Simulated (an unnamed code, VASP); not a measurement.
**Na3AlO3: VASP beside the unnamed code**

File INCAR:

```
PREC = Accurate ; ENCUT = 520
EDIFF = 1E-6 ; ISMEAR = 0
SIGMA = 0.1 ; LREAL = F
LASPH = T ; NELM = 80
ALGO = Normal ; ISIF = 2
LWAVE = F ; LCHARG = T
GGA = PE ; LELF = T
LVHAR = T ; NBANDS = 55
```

The input KPOINTS:

```
Automatic mesh
0
Gamma
  4 4 2
```

Contents of POSCAR:

```
Na3AlO3
1.0
    5.5918045283      0.0013385712     -0.0024031861
    2.1798560122      5.4158281960     -0.0013513453
    0.3119667827      1.2692638411      6.4819630193
Na Al O
6 2 6
Direct
    0.5095802002      0.2361865439      0.5535175033
    0.4904197998      0.7638134561      0.4464824967
    0.5289297597      0.7574004406      0.9096749822
    0.4710702403      0.2425995594      0.0903250178
    0.0055514538      0.2916893673      0.3565846998
    0.9944485462      0.7083106327      0.6434153002
    0.0105075147      0.8575461888      0.1783965891
    0.9894924853      0.1424538112      0.8216034109
    0.7688805126      0.9727182576      0.3521982656
    0.2578387420      0.5691922456      0.2823898289
    0.1456406892      0.0979712402      0.0710017889
    0.7421612580      0.4308077544      0.7176101711
    0.2311194874      0.0272817424      0.6478017344
    0.8543593108      0.9020287598      0.9289982111
```

Input for the unnamed code:

```yaml
crystal:
  lattice:
    - [5.5918045283, 0.0013385712, -0.0024031861]
    - [2.1798560122, 5.415828196, -0.0013513453]
    - [0.3119667827, 1.2692638411, 6.4819630193]
  atoms:
    - { symbol: Na, position: [0.5095802002, 0.2361865439, 0.5535175033] }
    - { symbol: Na, position: [0.4904197998, 0.7638134561, 0.4464824967] }
    - { symbol: Na, position: [0.5289297597, 0.7574004406, 0.9096749822] }
    - { symbol: Na, position: [0.4710702403, 0.2425995594, 0.0903250178] }
    - { symbol: Na, position: [0.0055514538, 0.2916893673, 0.3565846998] }
    - { symbol: Na, position: [0.9944485462, 0.7083106327, 0.6434153002] }
    - { symbol: Al, position: [0.0105075147, 0.8575461888, 0.1783965891] }
    - { symbol: Al, position: [0.9894924853, 0.1424538112, 0.8216034109] }
    - { symbol: O, position: [0.7688805126, 0.9727182576, 0.3521982656] }
    - { symbol: O, position: [0.257838742, 0.5691922456, 0.2823898289] }
    - { symbol: O, position: [0.1456406892, 0.0979712402, 0.0710017889] }
    - { symbol: O, position: [0.742161258, 0.4308077544, 0.7176101711] }
    - { symbol: O, position: [0.2311194874, 0.0272817424, 0.6478017344] }
    - { symbol: O, position: [0.8543593108, 0.9020287598, 0.9289982111] }
basis:
  ecutwfc: 420
kpoints:
  mp_grid: { grid: [4, 4, 2] }
hamiltonian:
  xc: pbe
scf:
  occupations: { method: gaussian, width: 0.1 }
  lower_state_search: "off"
output:
  forces: true
  stress: true
  eigenvalues: true
```

Alike in both runs: task single point; functional PBE; k mesh 4 × 4 × 2; occupations gaussian, width 0.1 eV; no spin polarisation.

|  | VASP | unnamed code |
| --- | --- | --- |
| version | VASP 6.6.1 | unnamed code |
| potentials or method | VASP PAW PBE potentials, release 64 (Na_pv, Al, O) | scalar-relativistic, plane waves, PAW |
| plane-wave cutoff (eV) | 520 | 420 |
| valence electrons in the cell | 84 | 96 |

```csv
,VASP,unnamed code,unnamed code less VASP
gap on the k mesh at the Fermi level (eV),2.36,2.37,+0.010
least direct gap on the mesh (eV),2.51,2.52,+0.011
pressure (GPa),0.1,0.0,-0.08
rms of the force components (eV/Å),0.006,0.003,-0.0028
```

Atom by atom the forces differ by 0.004 eV/Å (rms over components). VASP's potentials hold 84 valence electrons a cell and the unnamed code's 96, so a difference there can come from the potentials and not from the codes.

The k mesh is coarse, so the values compare programs but aren't converged.

Run times:

- unnamed code: 8.5 s of wall time on 1 thread of an Intel Xeon 6975P-C (Granite Rapids), started by `dft run input.yaml --threads 1 --pin off --max-ram 2560MiB --backend cpu --events-out ev --progress --plain --runs-dir out`.

Each run was timed once on a host shared with other jobs, which can slow it. A time includes anything else that the run computed. The unnamed code was a development build.
